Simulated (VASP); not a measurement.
# Hf2C5 in VASP: notebook

The runs below take Hf2C5 through single point, with PBE.

Everything below comes from runs of VASP 6.6.1. Logs are shortened: lines on timing, memory, paths and dates and some standing lists are left out, and cuts for length are marked.

### 1 The cell of the first run

The structure is tetragonal, space group P4/mmm (No. 123). Conventional cell: a = 4.645 Å, b = 4.645 Å, c = 5.678 Å, α = 90.00°, β = 90.00°, γ = 90.00°. Hf (site symmetry mmm) has 4 C at 2.21 to 2.32 Å within 2.9 Å. Within 3.3 Å of C (site symmetry 4/mmm) lie 4 Hf at 2.32 Å and 8 C at 3.20 Å. C (site symmetry 2mm) has 1 C at 1.27 Å within 1.7 Å.

The cell was generated, and may not be a known phase.

### 2 Single point, PBE

File INCAR:

```
SYSTEM = Hf2C5
ALGO = Normal
EDIFF = 1E-6
ENCUT = 600
GGA = PE
GGA_COMPAT = .FALSE.
ISIF = 2
ISMEAR = 0
LASPH = .TRUE.
LCHARG = .TRUE.
LELF = .TRUE.
LREAL = .FALSE.
LVHAR = .TRUE.
LWAVE = .FALSE.
NBANDS = 29
NELM = 120
PREC = Accurate
SIGMA = 0.2
```

File KPOINTS:

```
k-points
0
G
  4 4 3
  0 0 0
```

File POSCAR:

```
Hf2C5
1.0
    4.6446153589      0.0000000000      0.0000000000
    0.0000000000      4.6446153589      0.0000000000
    0.0000000000      0.0000000000      5.6782493857
Hf C
2 5
Direct
    0.5000000000      0.0000000000      0.0000000000
    0.0000000000      0.5000000000      0.0000000000
    0.0000000000      0.0000000000      0.0000000000
    0.0000000000      0.5000000000      0.6114863415
    0.5000000000      0.0000000000      0.6114863415
    0.0000000000      0.5000000000      0.3885136585
    0.5000000000      0.0000000000      0.3885136585
```

Potentials or basis: VASP PAW PBE potentials, release 64 (Hf_pv, C).

Launch:

```
$ cat potpaw_PBE.64/Hf_pv/POTCAR potpaw_PBE.64/C/POTCAR > POTCAR
$ mpirun -np 1 vasp_std > vasp.out
```

OUTCAR:

```text
SYSTEM = Hf2C5
   EDIFF = 1E-6
   ENCUT = 600
   GGA = PE
   ISIF = 2
   ISMEAR = 0
   LASPH = .TRUE.
   LREAL = .FALSE.
   NELM = 120
   PREC = Accurate

 ion  position               nearest neighbor table
   1  0.500  0.000  0.000-   5 2.21   7 2.21   3 2.32   3 2.32   2 3.28   2 3.28   2 3.28   2 3.28

   2  0.000  0.500  0.000-   4 2.21   6 2.21   3 2.32   3 2.32   1 3.28   1 3.28   1 3.28   1 3.28

   3  0.000  0.000  0.000-   1 2.32   2 2.32   2 2.32   1 2.32
   4  0.000  0.500  0.611-   6 1.27   2 2.21
   5  0.500  0.000  0.611-   7 1.27   1 2.21
   6  0.000  0.500  0.389-   4 1.27   2 2.21
   7  0.500  0.000  0.389-   5 1.27   1 2.21

  LATTYP: Found a simple tetragonal cell.
 ALAT       =     4.6446153589
 C/A-ratio  =     1.2225445913

  Lattice vectors:

 A1 = (   4.6446153589,   0.0000000000,   0.0000000000)
 A2 = (   0.0000000000,   4.6446153589,   0.0000000000)
 A3 = (   0.0000000000,   0.0000000000,   5.6782493857)

Analysis of symmetry for initial positions (statically):
=====================================================================
 Subroutine PRICEL returns:
 Original cell was already a primitive cell.

 Routine SETGRP: Setting up the symmetry group for a
 simple tetragonal supercell.

 Subroutine GETGRP returns: Found 16 space group operations
 (whereof 16 operations were pure point group operations)
 out of a pool of 16 trial point group operations.

The static configuration has the point symmetry D_4h.

Analysis of symmetry for dynamics (positions and initial velocities):
=====================================================================
 Subroutine PRICEL returns:
 Original cell was already a primitive cell.

 Routine SETGRP: Setting up the symmetry group for a
 simple tetragonal supercell.

 Subroutine GETGRP returns: Found 16 space group operations
 (whereof 16 operations were pure point group operations)
 out of a pool of 16 trial point group operations.

The dynamic configuration has the point symmetry D_4h.

 Subroutine INISYM returns: Found 16 space group operations
 (whereof 16 operations are pure point group operations),
 and found     1 'primitive' translations

----------------------------------------------------------------------------------------

                                     Primitive cell

[... 88 lines left out ...]
   LREAL  =      F    real-space projection
   EDIFFG = 0.1E-04   stopping-criterion for IOM
   NSW    =      0    number of steps for IOM
   IBRION =     -1    ionic relax: 0-MD 1-quasi-New 2-CG
   NFREE  =      0    steps in history (QN), initial steepest desc. (CG)
   ISIF   =      2    stress and relaxation
   ISYM   =      2    0-nonsym 1-usesym 2-fastsym
   POTIM  = 0.5000    time-step for ionic-motion
   TEBEG  =    0.0;   TEEND  =   0.0 temperature during run
   PSTRESS=    0.0 pullay stress
   NELECT =      40.0000    total number of electrons
   NUPDOWN=      -1.0000    fix difference up-down
   EMIN   =  10.00;   EMAX   =-10.00  energy-range for DOS
   EFERMI =   0.00;   METHOD = LEGACY
   ISMEAR =     0;   SIGMA  =   0.20  broadening in eV -4-tet -1-fermi 0-gaus
   EFERMI_NEDOS =   21; number of points for ismear=-14 and -15
   IALGO  =     38    algorithm
   IMIX   =      4    mixing-type and parameters
     AMIX     =   0.40;   BMIX     =  1.00
     AMIX_MAG =   1.60;   BMIX_MAG =  1.00
  volume/ion in A,a.u.               =      17.50       118.09
  Fermi-wavevector in a.u.,A,eV,Ry     =   1.127345  2.130373 17.291736  1.270907
  Thomas-Fermi vector in A             =   2.264031
   LORBIT       =      0    0 simple, 1 ext, 2 COOP (PROOUT), +10 PAW based schemes
   GGA     = PE    functional components
   LHFCALC =     F    Hartree Fock is set to
   AEXX    =    0.0000 exact exchange contribution
   IVDW    =     0    specifies the selected vdW correction
   LEPSILON=     F    determine dielectric tensor
   LRPA    =     F    only Hartree local field effects (RPA)
 non-spin polarized calculation
 Gauss-broadening in eV      SIGMA  =   0.20
  energy-cutoff  :      600.00
  volume of cell :      122.49
 maximum number of plane-waves:      4147
 NGX is ok and might be reduce to    40

 number of electron      40.0000003 magnetization

 Free energy of the ion-electron system (eV)
  ---------------------------------------------------
  ext. energy  EPLUGINS =         0.00000000
  ---------------------------------------------------
  free energy    TOTEN  =       -56.93024661 eV

  energy without entropy =      -56.83856541  energy(sigma->0) =      -56.88440601

 E-fermi :   0.8932     XC(G=0):  -9.3021

 val. band max:        0.8082104398   @ k =   0.5000   0.5000   0.3333
 cond. band min:       0.9291841360   @ k =   0.5000   0.2500   0.3333
 fundamental gap:      0.1209736962
 Fermi energy:         0.8931781415

 k-point     1 :       0.0000    0.0000    0.0000
  band No.  band energies     occupation
      1     -29.7095      2.00000
      2     -29.7095      2.00000
      3     -29.3044      2.00000
      4     -29.3044      2.00000
      5     -29.2522      2.00000
      6     -29.1930      2.00000
[... 373 lines left out ...]
     28       7.0885      0.00000
     29       7.2683      0.00000

------------------------ aborting loop because EDIFF is reached ----------------------------------------

  FORCE on cell =-STRESS in cart. coord.  units (eV):
  Direction    XX          YY          ZZ          XY          YZ          ZX
  --------------------------------------------------------------------------------------
  -------------------------------------------------------------------------------------
  Total       -0.1796574     -0.1796574     -0.1584494      0.0000000      0.0000000      0.0000000
  in kB       -2.3498589     -2.3498589     -2.0724656      0.0000000      0.0000000      0.0000000
  external PRESSURE =      -2.2573945 kB  Pullay stress =       0.0000000 kB

 VOLUME and BASIS-vectors are now :
 -----------------------------------------------------------------------------
  energy-cutoff  :      600.00
  volume of cell :      122.49
      direct lattice vectors                 reciprocal lattice vectors
     4.644615359  0.000000000  0.000000000     0.215303082  0.000000000  0.000000000
     0.000000000  4.644615359  0.000000000     0.000000000  0.215303082  0.000000000
     0.000000000  0.000000000  5.678249386     0.000000000  0.000000000  0.176110617

 POSITION                                       TOTAL-FORCE (eV/Angst)
 -----------------------------------------------------------------------------------
      2.32231      0.00000      0.00000         0.000000     -0.000000      0.000000
      0.00000      2.32231      0.00000         0.000000     -0.000000      0.000000
      0.00000      0.00000      0.00000         0.000000     -0.000000      0.000000
      0.00000      2.32231      3.47217         0.000000     -0.000000      0.127689
      2.32231      0.00000      3.47217         0.000000     -0.000000      0.127689
      0.00000      2.32231      2.20608         0.000000     -0.000000     -0.127689
      2.32231      0.00000      2.20608         0.000000      0.000000     -0.127689
 -----------------------------------------------------------------------------------
    total drift:                                0.000000      0.000000     -0.000000

  FREE ENERGIE OF THE ION-ELECTRON SYSTEM (eV)
  ---------------------------------------------------
  free  energy   TOTEN  =       -56.9302466085 eV

  energy  without entropy=      -56.8385654134  energy(sigma->0) =      -56.88440601
```

OSZICAR:

```text
N       E                     dE             d eps       ncg     rms          rms(c)
DAV:   1     0.170241176637E+03    0.17024E+03   -0.22088E+04   696   0.140E+03
DAV:   2    -0.547115794573E+02   -0.22495E+03   -0.21644E+03   884   0.304E+02
DAV:   3    -0.700909916326E+02   -0.15379E+02   -0.15165E+02   832   0.625E+01
DAV:   4    -0.704582155301E+02   -0.36722E+00   -0.36626E+00   920   0.108E+01
DAV:   5    -0.704649760572E+02   -0.67605E-02   -0.67589E-02   880   0.142E+00    0.675E+01
DAV:   6    -0.586935979076E+02    0.11771E+02   -0.97370E+01   801   0.259E+01    0.551E+01
DAV:   7    -0.573364157858E+02    0.13572E+01   -0.16152E+01   900   0.122E+01    0.427E+01
DAV:   8    -0.575551058405E+02   -0.21869E+00   -0.76377E+00   930   0.859E+00    0.466E+00
DAV:   9    -0.569225912911E+02    0.63251E+00   -0.17425E+00   921   0.496E+00    0.275E+00
DAV:  10    -0.569359652030E+02   -0.13374E-01   -0.17154E-01   792   0.167E+00    0.265E+00
DAV:  11    -0.569330329795E+02    0.29322E-02   -0.48020E-02   897   0.941E-01    0.258E+00
DAV:  12    -0.569304040140E+02    0.26290E-02   -0.10090E-02   868   0.372E-01    0.420E-01
DAV:  13    -0.569303726252E+02    0.31389E-04   -0.76807E-04   814   0.110E-01    0.413E-01
DAV:  14    -0.569302958247E+02    0.76801E-04   -0.91883E-05   911   0.397E-02    0.222E-01
DAV:  15    -0.569302571433E+02    0.38681E-04   -0.43586E-05   801   0.298E-02    0.107E-01
DAV:  16    -0.569302478585E+02    0.92848E-05   -0.17502E-05   832   0.171E-02    0.425E-02
DAV:  17    -0.569302464405E+02    0.14180E-05   -0.37080E-06   796   0.913E-03    0.705E-03
DAV:  18    -0.569302466085E+02   -0.16801E-06   -0.25541E-07   433   0.234E-03
   1 F= -.56930247E+02 E0= -.56884406E+02  d E =-.916812E-01
```

Run time: 88 s. Hardware: 1 thread of Intel Xeon (Emerald Rapids), shared host; peak memory 0.27 GiB.

Results:

* Free energy: -56.9302 eV
* Pressure: -0.2 GPa
* Largest force: 0.128 eV/Å
* Band gap on the k mesh: zero (bands 20 and 21 overlap by 0.38 eV)

Forces on the atoms (eV/Å):
```
Hf   0.000  0.000  0.000
Hf   0.000  0.000  0.000
C    0.000  0.000  0.000
C    0.000  0.000  0.128
C    0.000  0.000  0.128
C    0.000  0.000 -0.128
C    0.000  0.000 -0.128
```

Levels at points of the mesh, in eV from the Fermi level:
```csv
k point,band 16,band 17,band 18,band 19,band 20,band 21,band 22,band 23,band 24,band 25
"(0.00, 0.00, 0.00)",-1.66,-0.26,-0.26,-0.19,0.20,0.20,0.57,0.57,0.68,2.95
"(0.50, 0.00, 0.00)",-1.35,-1.16,-1.06,-0.76,-0.43,0.16,1.30,1.56,1.58,1.60
"(0.50, 0.50, 0.00)",-2.60,-2.17,-2.14,-0.18,0.16,0.18,1.27,1.27,2.33,3.27
```

Caveat: the k points lie up to 0.37 Å⁻¹ apart; spin-orbit coupling is left out, which moves the levels of the heavy elements.

### 3 Single point, PBE

This run uses another cell than the first one, of 14.64 Å³/atom.

File INCAR:

```
PREC = Accurate
ENCUT = 600
EDIFF = 1E-6
ISMEAR = 0
SIGMA = 0.2
LREAL = F
LASPH = T
NELM = 120
ALGO = Normal
ISIF = 2
LWAVE = F
LCHARG = F
GGA = PE
NBANDS = 29
GGA_COMPAT = F
```

File KPOINTS:

```
regular mesh
0
Gamma
  4 4 3
```

File POSCAR:

```
Hf2C5
1.0
    3.7627310804      0.0000000000      0.0000000000
    0.0000000000      3.7627310804      0.0000000000
    0.0000000000      0.0000000000      7.2384722731
Hf C
2 5
Direct
    0.0000000000      0.0000000000      0.7472947432
    0.0000000000      0.0000000000      0.3117963816
    0.8019860566      0.8019860566      0.0295501350
    0.1980139434      0.1980139434      0.0295501350
    0.1980139434      0.8019860566      0.0295501350
    0.8019860566      0.1980139434      0.0295501350
    0.5000000000      0.5000000000      0.0296355654
```

Potentials or basis: VASP PAW PBE potentials, release 64 (Hf_pv, C).

Launch:

```
$ cat potpaw_PBE.64/Hf_pv/POTCAR potpaw_PBE.64/C/POTCAR > POTCAR
$ mpirun -np 1 vasp_std > vasp.out
```

Wall time 88 s (1 thread of Intel Xeon 8481C, shared host); peak memory 0.23 GiB.

The run converged. Its results:

| Item | Value |
| --- | --- |
| Free energy | -55.6397 eV |
| Pressure | -0.4 GPa |
| Largest force | 0.147 eV/Å |
| Band gap on the k mesh | zero (bands 20 and 21 overlap by 1.01 eV) |

Forces on the atoms (eV/Å):
```
Hf   0.000  0.000  0.147
Hf   0.000  0.000 -0.146
C   -0.036 -0.036  0.001
C    0.036  0.036  0.001
C    0.036 -0.036  0.001
C   -0.036  0.036  0.001
C    0.000  0.000 -0.005
```

Stress tensor (GPa, compression positive):
```
-0.31  0.00  0.00
 0.00 -0.31  0.00
 0.00  0.00 -0.45
```

Levels at points of the mesh, in eV from the Fermi level:
```tsv
k point	band 15	band 16	band 17	band 18	band 19	band 20	band 21	band 22	band 23	band 24
(0.00, 0.00, 0.00)	-3.82	-2.84	-2.84	-2.17	-2.11	-0.32	-0.30	-0.11	0.34	1.61
(0.50, 0.00, 0.00)	-5.12	-2.29	-1.88	-0.97	-0.63	0.19	0.35	0.52	1.30	1.46
(0.50, 0.50, 0.00)	-4.40	-4.16	-4.16	-2.29	-0.62	0.06	0.06	0.12	1.44	3.39
```

Caveat: the k points lie up to 0.42 Å⁻¹ apart, too coarse for converged energies and pressures of a metal; spin-orbit coupling is left out, which moves the levels of the heavy elements.

The gap in the log of VASP goes by the Fermi energy; the results here count the filled bands.